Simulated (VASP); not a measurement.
# MoS2 (I4_1/amd) in VASP: relaxation of cell and atoms with PBE

Aim: the relaxation of cell and atoms of MoS2 with PBE.

All numbers are computed with VASP 6.6.1; they aren't measurements. Logs are shortened: lines on timing, memory, paths and dates and some standing lists are left out, and cuts for length are marked.

## 1. The cell of the first run

Symmetry: I4_1/amd, No. 141, tetragonal system. Conventional cell: a = 4.779 Å, b = 4.779 Å, c = 9.125 Å, α = 90.00°, β = 90.00°, γ = 90.00°. Mo (site symmetry -4m2) has 6 S at 2.40 to 2.45 Å and 4 Mo at 3.30 Å within 3.4 Å. S (site symmetry 2mm) has 3 Mo at 2.40 to 2.45 Å and 10 S at 3.08 to 3.40 Å within 3.4 Å.

The cell was generated, and may not be a known phase.

## 2. Relaxation of cell and atoms, PBE

Contents of INCAR:

```
ALGO = Fast
EDIFF = 1E-6
EDIFFG = -0.01
ENCUT = 600
GGA = PE
IBRION = 2
ISIF = 3
ISMEAR = 0
LASPH = True
LCHARG = False
LREAL = False
LWAVE = False
NELM = 80
NSW = 100
PREC = Accurate
SIGMA = 0.1
```

Contents of KPOINTS:

```
k-points
0
Gamma
  12 12 12
```

Contents of POSCAR:

```
MoS2
1.0
   -2.3895702474      2.3895702474      4.5625835536
    2.3895702474     -2.3895702474      4.5625835536
    2.3895702474      2.3895702474     -4.5625835536
Mo S
2 4
Direct
    0.5000000000      0.5000000000      0.0000000000
    0.2500000000      0.7500000000      0.5000000000
    0.2312536466      0.2312536466      0.0000000000
    0.9812536466      0.4812536466      0.5000000000
    0.5187463534      0.0187463534      0.5000000000
    0.7687463534      0.7687463534      0.0000000000
```

Potentials or basis: VASP PAW PBE potentials, release 64 (Mo_sv, S).

The run is started by

```console
$ cat potpaw_PBE.64/Mo_sv/POTCAR potpaw_PBE.64/S/POTCAR > POTCAR
$ mpirun -np 1 vasp_std > vasp.out
```

OUTCAR:

```text
EDIFF = 1E-6
   EDIFFG = -0.01
   ENCUT = 600
   GGA = PE
   IBRION = 2
   ISIF = 3
   ISMEAR = 0
   LASPH = True
   LREAL = False
   NELM = 80
   NSW = 100
   PREC = Accurate

 ion  position               nearest neighbor table
   1  0.500  0.500  0.000-   5 2.40   4 2.40   5 2.40   4 2.40   3 2.45   6 2.45   2 3.30   2 3.30
                             2 3.30   2 3.30
   2  0.250  0.750  0.500-   6 2.40   3 2.40   6 2.40   3 2.40   4 2.45   5 2.45   1 3.30   1 3.30
                             1 3.30   1 3.30
   3  0.231  0.231  0.000-   2 2.40   2 2.40   1 2.45
   4  0.981  0.481  0.500-   1 2.40   1 2.40   2 2.45
   5  0.519  0.019  0.500-   1 2.40   1 2.40   2 2.45
   6  0.769  0.769  0.000-   2 2.40   2 2.40   1 2.45

  LATTYP: Found a body centered tetragonal cell.
 ALAT       =     4.7791404948
 C/A-ratio  =     1.9093741055

  Lattice vectors:

 A1 = (  -2.3895702474,   2.3895702474,   4.5625835536)
 A2 = (   2.3895702474,  -2.3895702474,   4.5625835536)
 A3 = (   2.3895702474,   2.3895702474,  -4.5625835536)

Analysis of symmetry for initial positions (statically):
=====================================================================
 Subroutine PRICEL returns:
 Original cell was already a primitive cell.

 Routine SETGRP: Setting up the symmetry group for a
 body centered tetragonal supercell.

 Subroutine GETGRP returns: Found 16 space group operations
 (whereof  8 operations were pure point group operations)
 out of a pool of 16 trial point group operations.

The static configuration has the point symmetry D_2d.
 The point group associated with its full space group is D_4h.

Analysis of symmetry for dynamics (positions and initial velocities):
=====================================================================
 Subroutine PRICEL returns:
 Original cell was already a primitive cell.

 Routine SETGRP: Setting up the symmetry group for a
 body centered tetragonal supercell.

 Subroutine GETGRP returns: Found 16 space group operations
 (whereof  8 operations were pure point group operations)
 out of a pool of 16 trial point group operations.

The dynamic configuration has the point symmetry D_2d.
 The point group associated with its full space group is D_4h.

 Subroutine INISYM returns: Found 16 space group operations
 (whereof  8 operations are pure point group operations),
 and found     1 'primitive' translations

----------------------------------------------------------------------------------------

                                     Primitive cell

  volume of cell :     104.2102

  direct lattice vectors                    reciprocal lattice vectors
    -2.389570247  2.389570247  4.562583554     0.000000000  0.209242645  0.109587034
     2.389570247 -2.389570247  4.562583554     0.209242645  0.000000000  0.109587034
     2.389570247  2.389570247 -4.562583554     0.209242645  0.209242645  0.000000000

  length of vectors
     5.677786595  5.677786595  5.677786595     0.236202885  0.236202885  0.295913787

  position of ions in fractional coordinates (direct lattice)
     0.500000000  0.500000000  0.000000000
     0.250000000  0.750000000  0.500000000
     0.231253647  0.231253647  0.000000000
     0.981253647  0.481253647  0.500000000
     0.518746353  0.018746353  0.500000000
     0.768746353  0.768746353  0.000000000

  ion indices of the primitive-cell ions
   primitive index   ion index
                 1           1
                 2           2
                 3           3
                 4           4
                 5           5
                 6           6

----------------------------------------------------------------------------------------

 KPOINTS: k-points

Automatic generation of k-mesh.
 Grid dimensions read from file:
 generate k-points for:   12   12   12

 Generating k-lattice:

  Cartesian coordinates                     Fractional coordinates (reciprocal lattice)
     0.000000000  0.017436887  0.009132253     0.083333333  0.000000000  0.000000000
     0.017436887  0.000000000  0.009132253     0.000000000  0.083333333  0.000000000
     0.017436887  0.017436887  0.000000000     0.000000000  0.000000000  0.083333333

  Length of vectors
     0.019683574  0.019683574  0.024659482

  Shift w.r.t. Gamma in fractional coordinates (k-lattice)
     0.000000000  0.000000000  0.000000000

 Subroutine IBZKPT returns following result:
 ===========================================

 Found    163 irreducible k-points:

 Following reciprocal coordinates:
            Coordinates               Weight
  0.000000  0.000000  0.000000      1.000000
  0.083333 -0.000000  0.000000      8.000000
  0.166667 -0.000000  0.000000      8.000000
  0.250000  0.000000  0.000000      8.000000
  0.333333 -0.000000  0.000000      8.000000
  0.416667  0.000000  0.000000      8.000000
[... 16 lines left out ...]
  0.500000  0.166667  0.000000     16.000000
 -0.416667  0.166667 -0.000000     16.000000
 [... further k-points ...]
   k-points           NKPTS =    163   k-points in BZ     NKDIM =    163   number of bands    NBANDS=     31
   number of dos      NEDOS =    301   number of ions     NIONS =      6
   total plane-waves  NPLWV = 110592
   dimension x,y,z NGX =    48 NGY =   48 NGZ =   48
   dimension x,y,z NGXF=    96 NGYF=   96 NGZF=   96
   ions per type =               2   4
   NGX,Y,Z   is equivalent  to a cutoff of  14.05, 14.05, 14.05 a.u.
   NGXF,Y,Z  is equivalent  to a cutoff of  28.11, 28.11, 28.11 a.u.
 SYSTEM =  unknown system
   PREC   = accura    normal or accurate (medium, high low for compatibility)
   ISTART =      0    job   : 0-new  1-cont  2-samecut
   ICHARG =      2    charge: 1-file 2-atom 10-const
   ISPIN  =      1    spin polarized calculation?
   LNONCOLLINEAR =      F non collinear calculations
   LSORBIT =      F    spin-orbit coupling
   LASPH  =      T    aspherical Exc in radial PAW
   ENCUT  =  600.0 eV  44.10 Ry    6.64 a.u.  11.34 11.34 11.34*2*pi/ulx,y,z
   NELM   =     80;   NELMIN=  2; NELMDL= -5     # of ELM steps
   EDIFF  = 0.1E-05   stopping-criterion for ELM
   LREAL  =      F    real-space projection
   EDIFFG = -.1E-01   stopping-criterion for IOM
   NSW    =    100    number of steps for IOM
   IBRION =      2    ionic relax: 0-MD 1-quasi-New 2-CG
   NFREE  =      1    steps in history (QN), initial steepest desc. (CG)
   ISIF   =      3    stress and relaxation
   ISYM   =      2    0-nonsym 1-usesym 2-fastsym
   POTIM  = 0.5000    time-step for ionic-motion
   TEBEG  =    0.0;   TEEND  =   0.0 temperature during run
   PSTRESS=    0.0 pullay stress
   NELECT =      52.0000    total number of electrons
   NUPDOWN=      -1.0000    fix difference up-down
   EMIN   =  10.00;   EMAX   =-10.00  energy-range for DOS
   EFERMI =   0.00;   METHOD = LEGACY
   ISMEAR =     0;   SIGMA  =   0.10  broadening in eV -4-tet -1-fermi 0-gaus
   EFERMI_NEDOS =   21; number of points for ismear=-14 and -15
   IALGO  =     68    algorithm
   IMIX   =      4    mixing-type and parameters
     AMIX     =   0.40;   BMIX     =  1.00
     AMIX_MAG =   1.60;   BMIX_MAG =  1.00
  volume/ion in A,a.u.               =      17.37       117.21
  Fermi-wavevector in a.u.,A,eV,Ry     =   1.298492  2.453793 22.940516  1.686080
  Thomas-Fermi vector in A             =   2.429816
   LORBIT       =      0    0 simple, 1 ext, 2 COOP (PROOUT), +10 PAW based schemes
   GGA     = PE    functional components
   LHFCALC =     F    Hartree Fock is set to
   AEXX    =    0.0000 exact exchange contribution
   IVDW    =     0    specifies the selected vdW correction
   LEPSILON=     F    determine dielectric tensor
   LRPA    =     F    only Hartree local field effects (RPA)
 conjugate gradient relaxation of ions
 non-spin polarized calculation
 RMM-DIIS sequential band-by-band and
 Gauss-broadening in eV      SIGMA  =   0.10
  energy-cutoff  :      600.00
  volume of cell :      104.21
 maximum number of plane-waves:      3514
 NGX is ok and might be reduce to    48

--------------------------------------- Ionic step        1  -------------------------------------------

 number of electron      52.0000000 magnetization

 Free energy of the ion-electron system (eV)
  ---------------------------------------------------
  ext. energy  EPLUGINS =         0.00000000
  ---------------------------------------------------
  free energy    TOTEN  =       -40.29196839 eV

  energy without entropy =      -40.27250614  energy(sigma->0) =      -40.28223727

------------------------ aborting loop because EDIFF is reached ----------------------------------------

  FORCE on cell =-STRESS in cart. coord.  units (eV):
  Direction    XX          YY          ZZ          XY          YZ          ZX
  --------------------------------------------------------------------------------------
  -------------------------------------------------------------------------------------
  Total       -0.1235295     -0.1235295      0.1502623      0.0000000      0.0000000      0.0000000
  in kB       -1.8992004     -1.8992004      2.3102029      0.0000000      0.0000000      0.0000000
  external PRESSURE =      -0.4960660 kB  Pullay stress =       0.0000000 kB
[... 101 lines left out ...]
  FREE ENERGIE OF THE ION-ELECTRON SYSTEM (eV)
  ---------------------------------------------------
  free  energy   TOTEN  =       -40.2924033503 eV

  energy  without entropy=      -40.2730580631  energy(sigma->0) =      -40.28273071

[... ionic steps 4 to 9 ...]

--------------------------------------- Ionic step       10  -------------------------------------------

 number of electron      52.0000000 magnetization

------------------------ aborting loop because EDIFF is reached ----------------------------------------
[... 75 lines left out ...]
--------------------------------------- Ionic step       12  -------------------------------------------

 number of electron      51.9999999 magnetization

 Free energy of the ion-electron system (eV)
  ---------------------------------------------------
  ext. energy  EPLUGINS =         0.00000000
  ---------------------------------------------------
  free energy    TOTEN  =       -40.29382345 eV

  energy without entropy =      -40.27442988  energy(sigma->0) =      -40.28412667

 E-fermi :   7.9933     XC(G=0): -11.0690

 val. band max:        7.9920944526   @ k =  -0.3333  -0.3333   0.1667
 cond. band min:       7.9948219293   @ k =  -0.2500  -0.3333   0.1667
 fundamental gap:      0.0027274768
 Fermi energy:         7.9932940048

 k-point     1 :       0.0000    0.0000    0.0000
  band No.  band energies     occupation
      1     -53.9504      2.00000
      2     -53.9286      2.00000
      3     -28.0968      2.00000
      4     -28.0968      2.00000
      5     -28.0790      2.00000
      6     -28.0355      2.00000
[... 805 lines left out ...]
     30       9.4231      0.00000
     31       9.9023      0.00000

 [... further k-points ...]

------------------------ aborting loop because EDIFF is reached ----------------------------------------

  FORCE on cell =-STRESS in cart. coord.  units (eV):
  Direction    XX          YY          ZZ          XY          YZ          ZX
  --------------------------------------------------------------------------------------
  -------------------------------------------------------------------------------------
  Total       -0.0225835     -0.0225835      0.0370057      0.0000000      0.0000000      0.0000000
  in kB       -0.3451468     -0.3451468      0.5655635      0.0000000      0.0000000      0.0000000
  external PRESSURE =      -0.0415767 kB  Pullay stress =       0.0000000 kB
[... 21 lines left out ...]
  FREE ENERGIE OF THE ION-ELECTRON SYSTEM (eV)
  ---------------------------------------------------
  free  energy   TOTEN  =       -40.2938234520 eV

  energy  without entropy=      -40.2744298785  energy(sigma->0) =      -40.28412667

 reached required accuracy - stopping structural energy minimisation
```

Wall time 1.8 h (1 thread of Oxide Virtual Turin-like, shared host); peak memory 0.68 GiB.

Results:

- Free energy: -40.2938 eV
- Relaxed volume: 17.47 Å³/atom
- Relaxed cell: a = 5.702 Å, b = 5.702 Å, c = 5.702 Å, α = 130.46°, β = 130.46°, γ = 72.67°
- Space group after relaxing (to 0.1 Å): I4_1/amd (No. 141)
- Energy gained by relaxing: 0.3 meV/atom
- Ionic steps: 12
- Pressure after relaxing: 0.0 GPa
- Band gap on the k mesh: zero (bands 26 and 27 overlap by 2.08 eV)

Forces on the atoms (eV/Å):
```
Mo   0.000  0.000  0.000
Mo   0.000  0.000  0.000
S    0.000  0.000 -0.002
S    0.000  0.000 -0.002
S    0.000  0.000  0.002
S    0.000  0.000  0.002
```

Stress tensor (GPa, compression positive):
```
-0.03  0.00  0.00
 0.00 -0.03  0.00
 0.00  0.00  0.06
```

The path:
```
step  energy change (eV)  largest force (eV/Å)  pressure (GPa)  volume (Å³)
   1              0.0000                0.0348           -0.05       104.21
   2             -0.0004                0.0341            0.14       104.13
   3             -0.0004                0.0347            0.19       104.11
   4             -0.0008                0.0368            0.09       104.25
   5             -0.0013                0.0432           -0.17       104.65
   6             -0.0016                0.0294           -0.09       104.67
   7             -0.0018                0.0085            0.08       104.70
   8             -0.0018                0.0016            0.05       104.69
   9             -0.0018                0.0026            0.07       104.69
  10             -0.0018                0.0003            0.06       104.69
  11             -0.0018                0.0025            0.05       104.74
  12             -0.0019                0.0024            0.00       104.83
```

Final structure:
```
Mo S
1.0
    -2.38871    2.38871    4.59316
     2.38871   -2.38871    4.59316
     2.38871    2.38871   -4.59316
Mo S
2 4
Direct
  0.50000 0.50000 0.00000
  0.25000 0.75000 0.50000
  0.23319 0.23319 0.00000
  0.98319 0.48319 0.50000
  0.51681 0.01681 0.50000
  0.76681 0.76681 0.00000
```
